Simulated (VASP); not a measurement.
# Ti7Al5Re8 (P1) in VASP: single point with PBE

Aim: the single point of Ti7Al5Re8 with PBE.

All numbers are computed with VASP 6.6.1; they aren't measurements. Logs are shortened: lines on timing, memory, paths and dates and some standing lists are left out, and cuts for length are marked.

**1. The cell of the first run**

The typed cell holds 20 atoms: a = 6.874 Å, b = 6.775 Å, c = 6.814 Å, α = 81.07°, β = 80.14°, γ = 80.48°.

**2. Single point, PBE**

INCAR reads:

```
SYSTEM = Ti7Al5Re8
ALGO     = All            ! electronic algorithm
EDIFF    = 1E-6           ! SCF threshold, eV
ENCUT    = 550            ! plane-wave cutoff, eV
GGA      = PE             ! functional
GGA_COMPAT= .FALSE.      
ISEARCH  = 1            
ISIF     = 2              ! what is computed and relaxed
ISMEAR   = 0              ! smearing method
ISYM     = 0            
KPAR     = 4            
LASPH    = .TRUE.         ! aspherical terms in the spheres
LCHARG   = .TRUE.         ! write CHGCAR
LREAL    = .FALSE.        ! projectors in reciprocal space
LVHAR    = .TRUE.       
LWAVE    = .FALSE.        ! write WAVECAR
NBANDS   = 94             ! bands
NELM     = 300            ! most SCF steps
PREC     = Accurate       ! precision mode
SIGMA    = 0.1            ! smearing width, eV
```

KPOINTS reads:

```
k-points
0
G
  3 3 3
  0 0 0
```

POSCAR reads:

```
Ti7Al5Re8
1.0
   -4.7247322770      4.7500822973     -1.5387056380
   -4.6870857791     -1.5363729348      4.6442702309
    1.5383592018      4.7277864300      4.6598227704
Al Ti Re
5 7 8
Direct
    0.5017141890      0.4911473056      0.0094809964
    0.0945536246      0.5972723811      0.1108830343
    0.1943807543      0.7159277727      0.6884484182
    0.3004797168      0.2932800260      0.7999901562
    0.8973134132      0.4017713986      0.8996975733
    0.0020686797      0.9988680066      0.9971059456
    0.3148635006      0.7934013858      0.2899078844
    0.4934323068      0.0012223876      0.4980908941
    0.0922272401      0.1209030034      0.5801213739
    0.9001911701      0.8891746400      0.4015504058
    0.6980806684      0.1955292964      0.7040374898
    0.4186270537      0.8911419794      0.8978178574
    0.6043103939      0.0998702743      0.1062691721
    0.1973032558      0.2015200454      0.1942922440
    0.7005432182      0.6974335697      0.2020236407
    0.7988519697      0.2994171741      0.2967628705
    0.3960893394      0.4015815497      0.4066963038
    0.0020110369      0.4996439817      0.5058634500
    0.5965971644      0.5989543445      0.6061668053
    0.7971285505      0.7941055633      0.8053815246
```

Potentials or basis: VASP PAW PBE potentials, release 64 (Al, Ti_sv, Re).

On the command line:

```sh
> cat potpaw_PBE.64/Al/POTCAR potpaw_PBE.64/Ti_sv/POTCAR potpaw_PBE.64/Re/POTCAR > POTCAR
> mpirun -np 4 vasp_std > vasp.out
```

OUTCAR:

```text
SYSTEM = Ti7Al5Re8
   EDIFF = 1E-6
   ENCUT = 550
   GGA = PE
   ISIF = 2
   ISMEAR = 0
   ISYM = 0
   LASPH = .TRUE.
   LREAL = .FALSE.
   NELM = 300
   PREC = Accurate

 ion  position               nearest neighbor table
   1  0.502  0.491  0.009-  13 2.64  17 2.68   5 2.69  12 2.69  15 2.71  19 2.73   4 2.76   2 2.77
                             7 3.00  16 3.06  14 3.08  11 3.10  20 3.13   3 3.32
   2  0.095  0.597  0.111-  14 2.65  18 2.66  15 2.67   7 2.71   6 2.71   5 2.74   1 2.77   3 2.86
                            10 3.01  16 3.08  17 3.13  20 3.16   4 3.18
   3  0.194  0.716  0.688-  18 2.69   7 2.70  20 2.70  19 2.73   9 2.73  12 2.78   4 2.85   2 2.86
                            10 3.02   8 3.04   6 3.05  17 3.09   5 3.20   1 3.32
   4  0.300  0.293  0.800-  14 2.66  17 2.66  11 2.69  12 2.72   9 2.74   5 2.74   1 2.76   3 2.85
                             8 3.06   6 3.09  18 3.13  19 3.13   2 3.18  13 3.19
   5  0.897  0.402  0.900-  20 2.64  18 2.67  16 2.68   1 2.69   6 2.71  11 2.73   2 2.74   4 2.74
                            15 3.08   9 3.10  13 3.12  19 3.12  14 3.13   3 3.20
   6  0.002  0.999  0.997-  14 2.70  13 2.71   2 2.71   5 2.71  20 2.73  10 2.74   9 2.82  12 2.83
                             3 3.05   4 3.09  16 3.10  15 3.15
   7  0.315  0.793  0.290-  15 2.61  17 2.65  12 2.65   3 2.70   8 2.70   2 2.71  14 2.76  10 2.82
                             1 3.00  13 3.09  19 3.14
   8  0.493  0.001  0.498-  13 2.66  17 2.69  12 2.69   7 2.70  19 2.72   9 2.73  11 2.75  10 2.77
                             3 3.04   4 3.06  15 3.11  16 3.15  14 3.15
   9  0.092  0.121  0.580-  18 2.53  14 2.60  11 2.68   8 2.73   3 2.73   4 2.74  10 2.74   6 2.82
[... 9 lines left out ...]
  14  0.197  0.202  0.194-   9 2.60   2 2.65   4 2.66   6 2.70  16 2.71  13 2.75   7 2.76  17 2.77
                             1 3.08   5 3.13  18 3.14   8 3.15  12 3.17
  15  0.701  0.697  0.202-   7 2.61   2 2.67  16 2.67  20 2.67  10 2.68  13 2.70   1 2.71  19 2.73
                            12 3.08   5 3.08   8 3.11  17 3.14   6 3.15  18 3.17
  16  0.799  0.299  0.297-  13 2.65  15 2.67   5 2.68  14 2.71  17 2.74  11 2.75  10 2.76  18 2.78
                             9 3.01   1 3.06   2 3.08   6 3.10  19 3.14   8 3.15
  17  0.396  0.402  0.407-   7 2.65   4 2.66  18 2.67   1 2.68   8 2.69  19 2.71  16 2.74  14 2.77
                             9 3.02   3 3.09  13 3.12   2 3.13  15 3.14  11 3.16
  18  0.002  0.500  0.506-   9 2.53  10 2.63   2 2.66   5 2.67  17 2.67   3 2.69  19 2.75  16 2.78
                            20 3.08   4 3.13  14 3.14  11 3.17  15 3.17
  19  0.597  0.599  0.606-  20 2.70  17 2.71  11 2.71   8 2.72   1 2.73  15 2.73   3 2.73  18 2.75
                            12 2.99  10 3.11   5 3.12   4 3.13   7 3.14  16 3.14
  20  0.797  0.794  0.805-  12 2.57   5 2.64  15 2.67   3 2.70  19 2.70  11 2.70  10 2.72   6 2.73
                            18 3.08  13 3.12   1 3.13   2 3.16

IMPORTANT INFORMATION: All symmetrisations will be switched off!
NOSYMM: (Re-)initialisation of all symmetry stuff for point group C_1.

----------------------------------------------------------------------------------------

                                     Primitive cell

  volume of cell :     305.7109

  direct lattice vectors                    reciprocal lattice vectors
    -4.724732277  4.750082297 -1.538705638    -0.095241418  0.094813568 -0.064754134
    -4.687085779 -1.536372935  4.644270231    -0.096199414 -0.064274223  0.096970223
     1.538359202  4.727786430  4.659822770     0.064428967  0.095367797  0.096571598

  length of vectors
     6.874153909  6.774840284  6.814136909     0.149176533  0.150959356  0.150240414

  position of ions in fractional coordinates (direct lattice)
     0.501714189  0.491147306  0.009480996
     0.094553625  0.597272381  0.110883034
     0.194380754  0.715927773  0.688448418
     0.300479717  0.293280026  0.799990156
     0.897313413  0.401771399  0.899697573
     0.002068680  0.998868007  0.997105946
[... 12 lines left out ...]
     0.596597164  0.598954345  0.606166805
     0.797128550  0.794105563  0.805381525

  ion indices of the primitive-cell ions
   primitive index   ion index
                 1           1
                 2           2
                 3           3
                 4           4
                 5           5
                 6           6
[... 12 lines left out ...]
                19          19
                20          20

----------------------------------------------------------------------------------------

 KPOINTS: k-points

Automatic generation of k-mesh.
 Grid dimensions read from file:
 generate k-points for:    3    3    3

 Generating k-lattice:

  Cartesian coordinates                     Fractional coordinates (reciprocal lattice)
    -0.031747139  0.031604523 -0.021584711     0.333333333 -0.000000000 -0.000000000
    -0.032066471 -0.021424741  0.032323408    -0.000000000  0.333333333  0.000000000
     0.021476322  0.031789266  0.032190533     0.000000000  0.000000000  0.333333333

  Length of vectors
     0.049725511  0.050319785  0.050080138

  Shift w.r.t. Gamma in fractional coordinates (k-lattice)
     0.000000000  0.000000000  0.000000000

 Subroutine IBZKPT returns following result:
 ===========================================

 Found     14 irreducible k-points:

 Following reciprocal coordinates:
            Coordinates               Weight
  0.000000  0.000000  0.000000      1.000000
  0.333333  0.000000 -0.000000      2.000000
 -0.000000  0.333333  0.000000      2.000000
  0.333333  0.333333 -0.000000      2.000000
 -0.333333  0.333333  0.000000      2.000000
  0.000000  0.000000  0.333333      2.000000
  0.333333  0.000000  0.333333      2.000000
 -0.333333  0.000000  0.333333      2.000000
  0.000000  0.333333  0.333333      2.000000
  0.333333  0.333333  0.333333      2.000000
 -0.333333  0.333333  0.333333      2.000000
  0.000000 -0.333333  0.333333      2.000000
  0.333333 -0.333333  0.333333      2.000000
 -0.333333 -0.333333  0.333333      2.000000
   k-points           NKPTS =     14   k-points in BZ     NKDIM =     14   number of bands    NBANDS=     94
   number of dos      NEDOS =    301   number of ions     NIONS =     20
   total plane-waves  NPLWV = 157464
   dimension x,y,z NGX =    54 NGY =   54 NGZ =   54
   dimension x,y,z NGXF=   108 NGYF=  108 NGZF=  108
   ions per type =               5   7   8
   NGX,Y,Z   is equivalent  to a cutoff of  13.06, 13.25, 13.17 a.u.
   NGXF,Y,Z  is equivalent  to a cutoff of  26.12, 26.50, 26.35 a.u.
 SYSTEM =  Ti7Al5Re8
   PREC   = accura    normal or accurate (medium, high low for compatibility)
   ISTART =      0    job   : 0-new  1-cont  2-samecut
   ICHARG =      2    charge: 1-file 2-atom 10-const
   ISPIN  =      1    spin polarized calculation?
   LNONCOLLINEAR =      F non collinear calculations
   LSORBIT =      F    spin-orbit coupling
   LASPH  =      T    aspherical Exc in radial PAW
   ENCUT  =  550.0 eV  40.42 Ry    6.36 a.u.  13.14 12.95 13.03*2*pi/ulx,y,z
   NELM   =    300;   NELMIN=  2; NELMDL= -5     # of ELM steps
   EDIFF  = 0.1E-05   stopping-criterion for ELM
   LREAL  =      F    real-space projection
   EDIFFG = 0.1E-04   stopping-criterion for IOM
   NSW    =      0    number of steps for IOM
   IBRION =     -1    ionic relax: 0-MD 1-quasi-New 2-CG
   NFREE  =      0    steps in history (QN), initial steepest desc. (CG)
   ISIF   =      2    stress and relaxation
   ISYM   =      0    0-nonsym 1-usesym 2-fastsym
   POTIM  = 0.5000    time-step for ionic-motion
   TEBEG  =    0.0;   TEEND  =   0.0 temperature during run
   PSTRESS=    0.0 pullay stress
   NELECT =     155.0000    total number of electrons
   NUPDOWN=      -1.0000    fix difference up-down
   EMIN   =  10.00;   EMAX   =-10.00  energy-range for DOS
   EFERMI =   0.00;   METHOD = LEGACY
   ISMEAR =     0;   SIGMA  =   0.10  broadening in eV -4-tet -1-fermi 0-gaus
   EFERMI_NEDOS =   21; number of points for ismear=-14 and -15
   IALGO  =     58    algorithm
   IMIX   =      4    mixing-type and parameters
     AMIX     =   0.40;   BMIX     =  1.00
     AMIX_MAG =   1.60;   BMIX_MAG =  1.00
  volume/ion in A,a.u.               =      15.29       103.15
  Fermi-wavevector in a.u.,A,eV,Ry     =   1.305414  2.466876 23.185780  1.704107
  Thomas-Fermi vector in A             =   2.436285
   LORBIT       =      0    0 simple, 1 ext, 2 COOP (PROOUT), +10 PAW based schemes
   GGA     = PE    functional components
   LHFCALC =     F    Hartree Fock is set to
   AEXX    =    0.0000 exact exchange contribution
   IVDW    =     0    specifies the selected vdW correction
   LEPSILON=     F    determine dielectric tensor
   LRPA    =     F    only Hartree local field effects (RPA)
 non-spin polarized calculation
 Gauss-broadening in eV      SIGMA  =   0.10
  energy-cutoff  :      550.00
  volume of cell :      305.71
 maximum number of plane-waves:      8969
 NGX is ok and might be reduce to    54

 number of electron     154.9999996 magnetization

 Free energy of the ion-electron system (eV)
  ---------------------------------------------------
  ext. energy  EPLUGINS =         0.00000000
  ---------------------------------------------------
  free energy    TOTEN  =      -177.92099016 eV

  energy without entropy =     -177.83795812  energy(sigma->0) =     -177.87947414

 E-fermi :   8.4645     XC(G=0): -12.2745

 val. band max:        8.4569894540   @ k =  -0.3333   0.3333   0.3333
 cond. band min:       8.4670610571   @ k =  -0.3333  -0.3333   0.3333
 fundamental gap:      0.0100716031
 Fermi energy:         8.4644719250

 k-point     1 :       0.0000    0.0000    0.0000
  band No.  band energies     occupation
      1     -48.0583      2.00000
      2     -48.0309      2.00000
      3     -48.0039      2.00000
      4     -47.9479      2.00000
      5     -47.8909      2.00000
      6     -47.8627      2.00000
[... 1277 lines left out ...]
     88       9.8241      0.00000
     89       9.9397      0.00000
 [bands above 89 left out]

------------------------ aborting loop because EDIFF is reached ----------------------------------------

  FORCE on cell =-STRESS in cart. coord.  units (eV):
  Direction    XX          YY          ZZ          XY          YZ          ZX
  --------------------------------------------------------------------------------------
  -------------------------------------------------------------------------------------
  Total       -0.6225218     -0.6412673     -0.6958468     -0.1177262      0.0470281     -0.0862369
  in kB       -3.2625275     -3.3607694     -3.6468110     -0.6169823      0.2464658     -0.4519525
  external PRESSURE =      -3.4233693 kB  Pullay stress =       0.0000000 kB

 VOLUME and BASIS-vectors are now :
 -----------------------------------------------------------------------------
  energy-cutoff  :      550.00
  volume of cell :      305.71
      direct lattice vectors                 reciprocal lattice vectors
    -4.724732277  4.750082297 -1.538705638    -0.095241418  0.094813568 -0.064754134
    -4.687085779 -1.536372935  4.644270231    -0.096199414 -0.064274223  0.096970223
     1.538359202  4.727786430  4.659822770     0.064428967  0.095367797  0.096571598

 POSITION                                       TOTAL-FORCE (eV/Angst)
 -----------------------------------------------------------------------------------
     -4.65793      1.67342      1.55321         0.014860     -0.009483      0.002654
     -3.07563      0.05574      3.14510         0.012561     -0.005701      0.004628
     -3.21493      3.07823      6.23391         0.006134      0.001684      0.002240
     -1.56364      4.75890      4.62753        -0.010146      0.006909     -0.002222
     -4.73864      7.89862      4.67766        -0.000950      0.016015     -0.006933
     -3.15765      3.18930      9.28217         0.001712     -0.001593     -0.005122
[... 12 lines left out ...]
     -4.69361      4.77950      4.68835        -0.002339     -0.009827     -0.000098
     -6.24929      6.37406      6.21443         0.011598     -0.016491     -0.000878
 -----------------------------------------------------------------------------------
    total drift:                                0.001535      0.004357     -0.001140

  FREE ENERGIE OF THE ION-ELECTRON SYSTEM (eV)
  ---------------------------------------------------
  free  energy   TOTEN  =      -177.9209901625 eV

  energy  without entropy=     -177.8379598144  energy(sigma->0) =     -177.87947499
```

It took 19 min on 4 MPI ranks of Intel Xeon Platinum 8259CL at 2.50GHz (Skylake/Cascade Lake), shared host; peak memory 0.98 GiB.

Results:

```yaml
Free_energy: -177.9210 eV
Pressure: -0.3 GPa
Largest_force: 0.044 eV/Å
Band_gap_on_the_k_mesh: zero (an odd number of electrons rules out a gap without spin polarisation)
```

Forces on the atoms (eV/Å):
```
Al   0.015 -0.009  0.003
Al   0.013 -0.006  0.005
Al   0.006  0.002  0.002
Al  -0.010  0.007 -0.002
Al  -0.001  0.016 -0.007
Ti   0.002 -0.002 -0.005
Ti  -0.019  0.008  0.005
Ti   0.000  0.020  0.013
Ti  -0.010 -0.019 -0.017
Ti   0.006  0.016  0.011
Ti   0.006 -0.016 -0.021
Ti  -0.036  0.019  0.012
Re  -0.014  0.010  0.001
Re   0.031 -0.024 -0.020
Re  -0.013 -0.012  0.037
Re   0.017  0.002 -0.003
Re   0.021  0.002  0.012
Re  -0.023  0.012 -0.023
Re  -0.002 -0.010  0.000
Re   0.012 -0.016 -0.001
```

Caveat: spin-orbit coupling is left out, which moves the levels of the heavy elements.
